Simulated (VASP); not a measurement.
A run of VASP 6.6.1:

The input INCAR:

```
ALGO     = Normal         # electronic algorithm
EDIFF    = 1E-8           # SCF threshold, eV
ENCUT    = 400            # plane-wave cutoff, eV
GGA      = PE             # functional
GGA_COMPAT= F            
ISIF     = 2              # what is computed and relaxed
ISMEAR   = -1             # smearing method
LASPH    = T              # aspherical terms in the spheres
LCHARG   = F              # write CHGCAR
LEFG     = T            
LREAL    = F              # projectors in reciprocal space
LWAVE    = F              # write WAVECAR
NBANDS   = 12             # bands
NELM     = 120            # most SCF steps
PREC     = Accurate       # precision mode
SIGMA    = 0.03           # smearing width, eV
```

KPOINTS

```
k-points
0
Gamma
  14 14 14
```

POSCAR

```
Au
1.0
    0.0000000000      2.0362020754      2.0362020754
    2.0362020754      0.0000000000      2.0362020754
    2.0362020754      2.0362020754      0.0000000000
Au
1
Direct
    0.0000000000      0.0000000000      0.0000000000
```

Potentials or basis: VASP PAW PBE potentials, release 64 (Au).

Command:

```console
$ cat potpaw_PBE.64/Au/POTCAR > POTCAR
$ mpirun -np 1 vasp_std > vasp.out
```

Hardware: 1 thread of Intel(R) Xeon(R) Platinum 8375C CPU @ 2.90GHz (Ice Lake) (shared host).

Problem. Estimate the wall time of this run.

Solution. Wall time 9.1 s on 1 thread of Intel(R) Xeon(R) Platinum 8375C CPU @ 2.90GHz (Ice Lake), on a shared host, peak memory 0.13 GiB. Counts: scf iterations 12, k points 104.
